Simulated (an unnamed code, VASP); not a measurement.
Two plane-wave programs on P

File INCAR:

```
PREC = Accurate
ENCUT = 520
EDIFF = 1E-6
ISMEAR = 0
SIGMA = 0.1
LREAL = False
LASPH = True
NELM = 60
ALGO = Normal
ISIF = 2
LWAVE = False
LCHARG = True
LDIPOL = True
IDIPOL = 3
DIPOL = 0.5 0.5 0.500
GGA = PE
IVDW = 12
LELF = True
LVHAR = True
LVACPOTAV = True
NBANDS = 18
```

KPOINTS

```
regular mesh
0
Gamma
  6 6 1
```

File POSCAR:

```
P
1.0
    3.3803898600      0.0000000000      0.0000000000
   -1.6901944800      2.9275038200      0.0000000000
    0.0000000000      0.0000000000     20.0000000000
P
4
Direct
    0.6666666700      0.3333333300      0.4212500000
    0.3333333300      0.6666666700      0.3640120700
    0.3333333300      0.6666666700      0.6359879300
    0.0000000000      0.0000000000      0.5787500000
```

Input for the unnamed code:

```yaml
crystal:
  lattice:
    - [3.38038986, 0.0, 0.0]
    - [-1.69019448, 2.92750382, 0.0]
    - [0.0, 0.0, 20.0]
  atoms:
    - { symbol: P, position: [0.66666667, 0.33333333, 0.42125] }
    - { symbol: P, position: [0.33333333, 0.66666667, 0.36401207] }
    - { symbol: P, position: [0.33333333, 0.66666667, 0.63598793] }
    - { symbol: P, position: [0.0, 0.0, 0.57875] }
  periodic: [true, true, false]
basis:
  ecutwfc: 420
kpoints:
  mp_grid: { grid: [6, 6, 1] }
hamiltonian:
  xc: pbe
  dispersion: d3bj
scf:
  occupations: { method: gaussian, width: 0.1 }
  lower_state_search: "off"
output:
  forces: true
  stress: true
  eigenvalues: true
```

Alike in both runs: task single point; functional PBE; dispersion D3(BJ); k mesh 6 × 6 × 1; occupations gaussian, width 0.1 eV; no spin polarisation.

|  | VASP | unnamed code |
| --- | --- | --- |
| version | VASP 6.6.1 | unnamed code |
| potentials or method | VASP PAW PBE potentials, release 64 (P) | scalar-relativistic, plane waves, PAW |
| plane-wave cutoff (eV) | 520 | 420 |
| valence electrons in the cell | 20 | 20 |

|  | VASP | unnamed code | unnamed code less VASP |
| --- | --- | --- | --- |
| gap on the k mesh at the Fermi level (eV) | 0.38 | 0.34 | -0.041 |
| least direct gap on the mesh (eV) | 1.40 | 1.36 | -0.040 |
| rms of the force components (eV/Å) | 0.532 | 0.574 | +0.0419 |

Atom by atom the forces differ by 0.042 eV/Å (rms over components). The unnamed code's warnings: slab cell height set, structure snapped to symmetry.

Cost of the runs:

- unnamed code: 2.8 s of wall time on 1 thread of an Arm Neoverse V1, started by `dft run input.yaml --threads 1 --pin off --max-ram 2048MiB --backend cpu --events-out ev --progress --plain --runs-dir out`.

Each time is that of a single run on a shared host, so it is rough. A time includes anything else that the run computed. The unnamed code was a development build.
